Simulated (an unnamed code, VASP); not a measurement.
## K in VASP and in the unnamed code

```
CELL_PARAMETERS angstrom
4.56907 0.00000 0.00000
-2.28453 3.95693 0.00000
0.00000 0.00000 7.43984
ATOMIC_POSITIONS crystal
K 0.33333 0.66667 0.25000
K 0.66667 0.33333 0.75000
```

Alike in both runs: task single point; functional LDA; k mesh 9 × 9 × 5; occupations fermi-dirac, width 0.1 eV; no spin polarisation.

|  | VASP | unnamed code |
| --- | --- | --- |
| version | VASP 6.6.1 | unnamed code |
| potentials or method | VASP PAW LDA potentials, release 64 (K_sv), cutoff 520 eV | plane waves (420 eV) with PAW, scalar-relativistic |
| valence electrons in the cell | 18 | 18 |

```csv
,VASP,unnamed code,unnamed code less VASP
pressure (GPa),-0.2,-0.2,+0.02
"traceless stress, the component that is largest in VASP (GPa)",0.05,0.05,0.000
```

LDA's correlation is that of Perdew and Zunger in VASP and of Perdew and Wang (1992) in the unnamed code.
